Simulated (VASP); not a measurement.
The system is BAs.

```
B As
1.0
     5.56912    0.00000    0.00000
    -2.78456    4.82300    0.00000
     0.00000    0.00000    3.06338
B As
3 3
Direct
  0.31688 0.00000 0.33333
  0.00000 0.31688 0.66667
  0.68312 0.68312 0.00000
  0.67994 0.00000 0.33333
  0.00000 0.67994 0.66667
  0.32006 0.32006 0.00000
```

| Quantity | Value |
| --- | --- |
| Program | VASP 6.6.1 |
| Task | relaxation of cell and atoms |
| Functional | PBE |
| Potentials or basis | VASP PAW PBE potentials, release 64 (B, As) |
| Cutoff | 600 eV |
| k mesh | 12 × 12 × 12 |
| Occupations | gaussian, width 0.1 eV |
| Spin | no spin polarisation |

At the start: pressure 0.7 GPa; volume 13.71 Å³/atom.

Q: Where does the relaxation end?

A: Over 7 steps the energy falls by 2.2 meV/atom and the volume is 13.86 Å³/atom (+1.1 %); space group P3_121 (No. 152, to 0.05 Å).

The path:
| step | energy change (eV) | largest force (eV/Å) | pressure (GPa) | volume (Å³) |
| --- | --- | --- | --- | --- |
| 1 | 0.0000 | 0.0316 | 0.68 | 82.28 |
| 2 | -0.0104 | 0.0857 | 0.03 | 82.98 |
| 3 | -0.0112 | 0.1303 | -0.22 | 83.26 |
| 4 | -0.0133 | 0.0483 | -0.02 | 83.23 |
| 5 | -0.0134 | 0.0237 | -0.05 | 83.23 |
| 6 | -0.0135 | 0.0066 | 0.10 | 83.18 |
| 7 | -0.0135 | 0.0062 | 0.09 | 83.18 |

Final structure:
```cif
data_structure
_symmetry_space_group_name_H-M 'P 1'
_symmetry_Int_Tables_number 1
_cell_length_a 5.5436
_cell_length_b 5.5436
_cell_length_c 3.1253
_cell_angle_alpha 90.000
_cell_angle_beta 90.000
_cell_angle_gamma 120.000
_cell_volume 83.18
loop_
_atom_site_label
_atom_site_type_symbol
_atom_site_fract_x
_atom_site_fract_y
_atom_site_fract_z
_atom_site_occupancy
B1 B 0.31642 0.00000 0.33333 1
B2 B 0.00000 0.31642 0.66667 1
B3 B 0.68358 0.68358 0.00000 1
As1 As 0.68066 0.00000 0.33333 1
As2 As 0.00000 0.68066 0.66667 1
As3 As 0.31934 0.31934 0.00000 1
```

The PBE cell relaxation behind this (6 atoms in its input) took 4.9 min of wall time on one MPI rank of Intel Xeon 6975P-C (Granite Rapids). Launch command: `mpirun -np 1 vasp_std > vasp.out`. The host was shared, so the time is rough.
